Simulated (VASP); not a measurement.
Set up this calculation in VASP 6.6.1, as the native input.

```yaml
Task: single point
Functional: PBE
Potentials_or_basis: VASP PAW PBE potentials, release 64 (Ga_d, Ag, Sb, S)
Cutoff: 500 eV
k_mesh: 4 × 4 × 4
Occupations: gaussian, width 0.1 eV
Spin: no spin polarisation
Dipole_correction: no
Further_INCAR_settings: ALGO = Normal; EDIFF = 1e-06; NBANDS = 31
```

The structure of GaAg2SbS lies in POSCAR:

```
GaAg2SbS
1.0
    4.0907466353      0.0000000000      0.0000000000
    0.0000000000      4.0907466353      0.0000000000
    0.0000000000      0.0000000000      7.0420483851
Ga Ag Sb S
1 2 1 1
Direct
    0.5000000000      0.5000000000      0.6332580804
    0.0000000000      0.5000000000      0.0763200402
    0.5000000000      0.0000000000      0.0763200402
    0.0000000000      0.0000000000      0.7712589067
    0.5000000000      0.5000000000      0.2983094527
```

The cell was generated, and may not be a known phase.

These files were run (other wordings do the same):

INCAR

```
PREC = Accurate
ENCUT = 500
EDIFF = 1E-6
ISMEAR = 0
SIGMA = 0.1
LREAL = F
LASPH = T
NELM = 120
ALGO = Normal
ISIF = 2
LWAVE = F
LCHARG = F
GGA = PE
NBANDS = 31
GGA_COMPAT = F
```

KPOINTS

```
regular mesh
0
Gamma
  4 4 4
```

Potentials or basis: VASP PAW PBE potentials, release 64 (Ga_d, Ag, Sb, S).

Run with:

```bash
$ cat potpaw_PBE.64/Ga_d/POTCAR potpaw_PBE.64/Ag/POTCAR potpaw_PBE.64/Sb/POTCAR potpaw_PBE.64/S/POTCAR > POTCAR
$ mpirun -np 1 vasp_std > vasp.out
```

It gave:

- Pressure: 0.0 GPa
- Largest force: 0.029 eV/Å
- Band gap on the k mesh: zero (bands 23 and 24 overlap by 2.22 eV)

Caveat: the k points lie up to 0.38 Å⁻¹ apart, too coarse for converged energies and pressures of a metal; spin-orbit coupling is left out, which moves the levels of the heavy elements.

Wall time 62 s on 1 thread of Intel(R) Xeon(R) Processor (Emerald Rapids), with other jobs on the host, peak memory 0.25 GiB.
